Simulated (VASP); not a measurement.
# Ta3N4 (P-3m1) in VASP: single point with PBE+D3(BJ)

Aim: the single point of Ta3N4 with PBE+D3(BJ).

Everything below comes from runs of VASP 6.6.1. Logs are shortened: lines on timing, memory, paths and dates and some standing lists are left out, and cuts for length are marked.

**1. The cell of the first run**

The structure is trigonal, space group P-3m1 (No. 164). Conventional cell: a = 3.110 Å, b = 3.110 Å, c = 9.977 Å, α = 90.00°, β = 90.00°, γ = 120.00°. Within 3.2 Å of Ta (site symmetry -3m) lie 6 N at 2.25 Å and 8 Ta at 2.81 to 3.11 Å. Within 2.6 Å of Ta (site symmetry 3m) lie 6 N at 1.98 to 2.31 Å. Within 3.3 Å of N (site symmetry 3m) lie 6 Ta at 2.25 to 2.31 Å and 12 N at 2.92 to 3.25 Å. Within 2.6 Å of N (site symmetry 3m) lie 3 Ta at 1.98 Å.

**2. Single point, PBE+D3(BJ)**

Input file INCAR:

```
SYSTEM = Ta3N4
PREC = Accurate
ENCUT = 700
EDIFF = 1E-6
ISMEAR = 0
SIGMA = 0.1
LREAL = .FALSE.
LASPH = .TRUE.
NELM = 120
ALGO = Normal
ISIF = 2
LWAVE = .FALSE.
LCHARG = .FALSE.
GGA = PE
IVDW = 12
NBANDS = 38
GGA_COMPAT = .FALSE.
```

Input file KPOINTS:

```
Automatic mesh
0
G
  12 12 4
  0 0 0
```

Input file POSCAR:

```
Ta3N4
1.0
    3.1098016491      0.0000000000      0.0000000000
   -1.5549008246      2.6931672289      0.0000000000
    0.0000000000      0.0000000000      9.9765838739
Ta N
3 4
Direct
    0.0000000000      0.0000000000      0.0000000000
    0.0000000000      0.0000000000      0.2816612926
    0.0000000000      0.0000000000      0.7183387074
    0.3333333333      0.6666666667      0.8644096842
    0.6666666667      0.3333333333      0.1355903158
    0.3333333333      0.6666666667      0.3663513585
    0.6666666667      0.3333333333      0.6336486415
```

Potentials or basis: VASP PAW PBE potentials, release 64 (Ta_sv_GW, N).

Started as:

```
> cat potpaw_PBE.64/Ta_sv_GW/POTCAR potpaw_PBE.64/N/POTCAR > POTCAR
> mpirun -np 1 vasp_std > vasp.out
```

OUTCAR:

```text
SYSTEM = Ta3N4
   PREC = Accurate
   ENCUT = 700
   EDIFF = 1E-6
   ISMEAR = 0
   LREAL = .FALSE.
   LASPH = .TRUE.
   NELM = 120
   ISIF = 2
   GGA = PE
   IVDW = 12
 IVDW          = 12

 ion  position               nearest neighbor table
   1  0.000  0.000  0.000-   4 2.25   5 2.25   5 2.25   4 2.25   5 2.25   4 2.25   2 2.81   3 2.81

   2  0.000  0.000  0.282-   6 1.98   6 1.98   6 1.98   5 2.31   5 2.31   5 2.31   1 2.81
   3  0.000  0.000  0.718-   7 1.98   7 1.98   7 1.98   4 2.31   4 2.31   4 2.31   1 2.81
   4  0.333  0.667  0.864-   1 2.25   1 2.25   1 2.25   3 2.31   3 2.31   3 2.31
   5  0.667  0.333  0.136-   1 2.25   1 2.25   1 2.25   2 2.31   2 2.31   2 2.31
   6  0.333  0.667  0.366-   2 1.98   2 1.98   2 1.98
   7  0.667  0.333  0.634-   3 1.98   3 1.98   3 1.98

  LATTYP: Found a hexagonal cell.
 ALAT       =     3.1098016491
 C/A-ratio  =     3.2081093908

  Lattice vectors:

 A1 = (   3.1098016491,   0.0000000000,   0.0000000000)
 A2 = (  -1.5549008246,   2.6931672289,   0.0000000000)
 A3 = (   0.0000000000,   0.0000000000,   9.9765838739)

Analysis of symmetry for initial positions (statically):
=====================================================================
 Subroutine PRICEL returns:
 Original cell was already a primitive cell.

 Routine SETGRP: Setting up the symmetry group for a
 hexagonal supercell.

 Subroutine GETGRP returns: Found 12 space group operations
 (whereof 12 operations were pure point group operations)
 out of a pool of 24 trial point group operations.

The static configuration has the point symmetry D_3d.

Analysis of symmetry for dynamics (positions and initial velocities):
=====================================================================
 Subroutine PRICEL returns:
 Original cell was already a primitive cell.

 Routine SETGRP: Setting up the symmetry group for a
 hexagonal supercell.

 Subroutine GETGRP returns: Found 12 space group operations
 (whereof 12 operations were pure point group operations)
 out of a pool of 24 trial point group operations.

The dynamic configuration has the point symmetry D_3d.

 Subroutine INISYM returns: Found 12 space group operations
 (whereof 12 operations are pure point group operations),
 and found     1 'primitive' translations

----------------------------------------------------------------------------------------

                                     Primitive cell

  volume of cell :      83.5560

  direct lattice vectors                    reciprocal lattice vectors
     3.109801649  0.000000000  0.000000000     0.321563917  0.185655014  0.000000000
    -1.554900825  2.693167229  0.000000000     0.000000000  0.371310028  0.000000000
     0.000000000  0.000000000  9.976583874     0.000000000  0.000000000  0.100234711

  length of vectors
     3.109801649  3.109801649  9.976583874     0.371310028  0.371310028  0.100234711

  position of ions in fractional coordinates (direct lattice)
     0.000000000  0.000000000  0.000000000
     0.000000000  0.000000000  0.281661293
     0.000000000  0.000000000  0.718338707
     0.333333333  0.666666667  0.864409684
     0.666666667  0.333333333  0.135590316
     0.333333333  0.666666667  0.366351358
     0.666666667  0.333333333  0.633648642

  ion indices of the primitive-cell ions
   primitive index   ion index
                 1           1
                 2           2
                 3           3
                 4           4
                 5           5
                 6           6
                 7           7

----------------------------------------------------------------------------------------

 KPOINTS: Automatic mesh

Automatic generation of k-mesh.
 Grid dimensions read from file:
 generate k-points for:   12   12    4

 Generating k-lattice:

  Cartesian coordinates                     Fractional coordinates (reciprocal lattice)
     0.026796993  0.015471251  0.000000000     0.083333333  0.000000000  0.000000000
     0.000000000  0.030942502  0.000000000     0.000000000  0.083333333  0.000000000
     0.000000000  0.000000000  0.025058678     0.000000000  0.000000000  0.250000000

  Length of vectors
     0.030942502  0.030942502  0.025058678

  Shift w.r.t. Gamma in fractional coordinates (k-lattice)
     0.000000000  0.000000000  0.000000000

 Subroutine IBZKPT returns following result:
 ===========================================

 Found     69 irreducible k-points:

 Following reciprocal coordinates:
            Coordinates               Weight
  0.000000  0.000000  0.000000      1.000000
  0.083333  0.000000  0.000000      6.000000
  0.166667  0.000000  0.000000      6.000000
  0.250000  0.000000  0.000000      6.000000
  0.333333  0.000000  0.000000      6.000000
  0.416667  0.000000  0.000000      6.000000
[... 16 lines left out ...]
  0.166667  0.000000  0.250000      6.000000
  0.000000  0.166667  0.250000      6.000000
 [... further k-points ...]
   k-points           NKPTS =     69   k-points in BZ     NKDIM =     69   number of bands    NBANDS=     38
   number of dos      NEDOS =    301   number of ions     NIONS =      7
   total plane-waves  NPLWV =  70560
   dimension x,y,z NGX =    28 NGY =   28 NGZ =   90
   dimension x,y,z NGXF=    56 NGYF=   56 NGZF=  180
   ions per type =               3   4
   NGX,Y,Z   is equivalent  to a cutoff of  14.97, 14.97, 15.00 a.u.
   NGXF,Y,Z  is equivalent  to a cutoff of  29.94, 29.94, 29.99 a.u.
 SYSTEM =  Ta3N4
   PREC   = accura    normal or accurate (medium, high low for compatibility)
   ISTART =      0    job   : 0-new  1-cont  2-samecut
   ICHARG =      2    charge: 1-file 2-atom 10-const
   ISPIN  =      1    spin polarized calculation?
   LNONCOLLINEAR =      F non collinear calculations
   LSORBIT =      F    spin-orbit coupling
   LASPH  =      T    aspherical Exc in radial PAW
   ENCUT  =  700.0 eV  51.45 Ry    7.17 a.u.   6.71  6.71 21.52*2*pi/ulx,y,z
   NELM   =    120;   NELMIN=  2; NELMDL= -5     # of ELM steps
   EDIFF  = 0.1E-05   stopping-criterion for ELM
   LREAL  =      F    real-space projection
   EDIFFG = 0.1E-04   stopping-criterion for IOM
   NSW    =      0    number of steps for IOM
   IBRION =     -1    ionic relax: 0-MD 1-quasi-New 2-CG
   NFREE  =      0    steps in history (QN), initial steepest desc. (CG)
   ISIF   =      2    stress and relaxation
   ISYM   =      2    0-nonsym 1-usesym 2-fastsym
   POTIM  = 0.5000    time-step for ionic-motion
   TEBEG  =    0.0;   TEEND  =   0.0 temperature during run
   PSTRESS=    0.0 pullay stress
   NELECT =      59.0000    total number of electrons
   NUPDOWN=      -1.0000    fix difference up-down
   EMIN   =  10.00;   EMAX   =-10.00  energy-range for DOS
   EFERMI =   0.00;   METHOD = LEGACY
   ISMEAR =     0;   SIGMA  =   0.10  broadening in eV -4-tet -1-fermi 0-gaus
   EFERMI_NEDOS =   21; number of points for ismear=-14 and -15
   IALGO  =     38    algorithm
   IMIX   =      4    mixing-type and parameters
     AMIX     =   0.40;   BMIX     =  1.00
     AMIX_MAG =   1.60;   BMIX_MAG =  1.00
  volume/ion in A,a.u.               =      11.94        80.55
  Fermi-wavevector in a.u.,A,eV,Ry     =   1.457805  2.754853 28.915054  2.125196
  Thomas-Fermi vector in A             =   2.574564
   LORBIT       =      0    0 simple, 1 ext, 2 COOP (PROOUT), +10 PAW based schemes
   GGA     = PE    functional components
   LHFCALC =     F    Hartree Fock is set to
   AEXX    =    0.0000 exact exchange contribution
   IVDW    =    12    specifies the selected vdW correction
   LEPSILON=     F    determine dielectric tensor
   LRPA    =     F    only Hartree local field effects (RPA)
 non-spin polarized calculation
 Gauss-broadening in eV      SIGMA  =   0.10
  energy-cutoff  :      700.00
  volume of cell :       83.56
 maximum number of plane-waves:      3553
 NGX is ok and might be reduce to    28

 number of electron      59.0000002 magnetization

 Free energy of the ion-electron system (eV)
  ---------------------------------------------------
  ext. energy  EPLUGINS =         0.00000000
  ---------------------------------------------------
  free energy    TOTEN  =       -81.90279720 eV

  energy without entropy =      -81.88581658  energy(sigma->0) =      -81.89430689

 E-fermi :  10.1577     XC(G=0): -12.3451

 val. band max:       10.1566760316   @ k =   0.3333   0.3333   0.0000
 cond. band min:      10.1745346445   @ k =   0.2500   0.0000   0.2500
 fundamental gap:      0.0178586129
 Fermi energy:        10.1577044973

 k-point     1 :       0.0000    0.0000    0.0000
  band No.  band energies     occupation
      1     -59.4308      2.00000
      2     -59.4299      2.00000
      3     -58.8913      2.00000
      4     -26.1614      2.00000
      5     -25.9843      2.00000
      6     -25.7054      2.00000
[... 30 lines left out ...]
     37      12.6579      0.00000
     38      13.8192      0.00000

 k-point     2 :       0.0833    0.0000    0.0000
  band No.  band energies     occupation
      1     -59.4282      2.00000
      2     -59.4273      2.00000
      3     -58.8889      2.00000
      4     -26.1520      2.00000
      5     -25.9769      2.00000
      6     -25.7544      2.00000
[... 30 lines left out ...]
     37      13.0093      0.00000
     38      13.8461      0.00000

 k-point     3 :       0.1667    0.0000    0.0000
  band No.  band energies     occupation
      1     -59.4210      2.00000
      2     -59.4200      2.00000
      3     -58.8823      2.00000
      4     -26.1267      2.00000
      5     -25.9604      2.00000
      6     -25.8856      2.00000
[... 30 lines left out ...]
     37      13.6927      0.00000
[... 781 lines left out ...]
 k-point    23 :       0.1667    0.0000    0.2500
  band No.  band energies     occupation
      1     -59.4210      2.00000
      2     -59.4201      2.00000
      3     -58.8823      2.00000
      4     -26.1281      2.00000
      5     -25.9586      2.00000
      6     -25.8858      2.00000
[... 30 lines left out ...]
     37      13.7103      0.00000
     38      13.8693      0.00000

 k-point    24 :       0.0000    0.1667    0.2500
  band No.  band energies     occupation
      1     -59.4210      2.00000
      2     -59.4201      2.00000
      3     -58.8823      2.00000
      4     -26.1281      2.00000
      5     -25.9587      2.00000
      6     -25.8856      2.00000
[... 30 lines left out ...]
     37      13.6908      0.00000
     38      13.9678      0.00000

 [... further k-points ...]

------------------------ aborting loop because EDIFF is reached ----------------------------------------

 Edisp (eV)   -2.50849

 E8    (eV) :    -1.1256

  FORCE on cell =-STRESS in cart. coord.  units (eV):
  Direction    XX          YY          ZZ          XY          YZ          ZX
  --------------------------------------------------------------------------------------
  -------------------------------------------------------------------------------------
  Total       0.06580     0.06580    -0.09631    -0.00000    -0.00000    -0.00000
  in kB       1.26176     1.26176    -1.84670    -0.00000    -0.00000    -0.00000
  external pressure =        0.23 kB  Pullay stress =        0.00 kB

 VOLUME and BASIS-vectors are now :
 -----------------------------------------------------------------------------
  energy-cutoff  :      700.00
  volume of cell :       83.56
      direct lattice vectors                 reciprocal lattice vectors
     3.109801649  0.000000000  0.000000000     0.321563917  0.185655014  0.000000000
    -1.554900825  2.693167229  0.000000000     0.000000000  0.371310028  0.000000000
     0.000000000  0.000000000  9.976583874     0.000000000  0.000000000  0.100234711

 POSITION                                       TOTAL-FORCE (eV/Angst)
 -----------------------------------------------------------------------------------
      0.00000      0.00000      0.00000         0.000000      0.000000     -0.000000
      0.00000      0.00000      2.81002         0.000000     -0.000000     -0.024848
      0.00000      0.00000      7.16657         0.000000      0.000000      0.024848
     -0.00000      1.79544      8.62386         0.000000      0.000000      0.010971
      1.55490      0.89772      1.35273        -0.000000     -0.000000     -0.010971
     -0.00000      1.79544      3.65494         0.000000     -0.000000      0.035695
      1.55490      0.89772      6.32165        -0.000000      0.000000     -0.035695
 -----------------------------------------------------------------------------------
    total drift:                                0.000000      0.000000      0.000000

  FREE ENERGIE OF THE ION-ELECTRON SYSTEM (eV)
  ---------------------------------------------------
  free  energy   TOTEN  =       -84.4112839998 eV

  energy  without entropy=      -84.3943033802  energy(sigma->0) =      -84.40279369
```

Wall time 9.3 min (1 thread of AMD EPYC 7R13 (Zen 3), shared host); peak memory 0.41 GiB.

Results:

```
Free energy                : -84.4113 eV
Pressure                   : 0.0 GPa
Largest force              : 0.036 eV/Å
Band gap on the k mesh     : zero (an odd number of electrons rules out a gap without spin polarisation)
Dispersion energy per atom : -0.358 eV
```

Forces in eV/Å, atoms in the order of the input:
```
Ta   0.000  0.000  0.000
Ta   0.000  0.000 -0.025
Ta   0.000  0.000  0.025
N    0.000  0.000  0.011
N    0.000  0.000 -0.011
N    0.000  0.000  0.036
N    0.000  0.000 -0.036
```

Stress tensor (GPa, compression positive):
```
 0.13  0.00  0.00
 0.00  0.13  0.00
 0.00  0.00 -0.18
```

Levels at points of the mesh, in eV from the Fermi level:
```
           k point  band 25  band 26  band 27  band 28  band 29  band 30  band 31  band 32  band 33  band 34
(0.00, 0.00, 0.00)    -4.60    -3.27    -2.77    -2.77    -1.28    -0.45    -0.45     0.45     0.45     1.22
(0.50, 0.00, 0.00)    -4.47    -4.12    -3.70    -3.54    -2.46     0.56     1.27     2.13     2.35     2.52
(0.00, 0.00, 0.50)    -4.58    -3.82    -2.79    -2.79    -0.87    -0.46    -0.46     0.52     0.52     1.17
(0.50, 0.00, 0.50)    -4.27    -4.24    -3.80    -3.45    -2.54     0.72     1.06     2.20     2.23     2.50
```

Caveat: spin-orbit coupling is left out, which moves the levels of the heavy elements; an odd number of electrons without spin polarisation forces a metal; a magnetic or distorted state may lie lower.
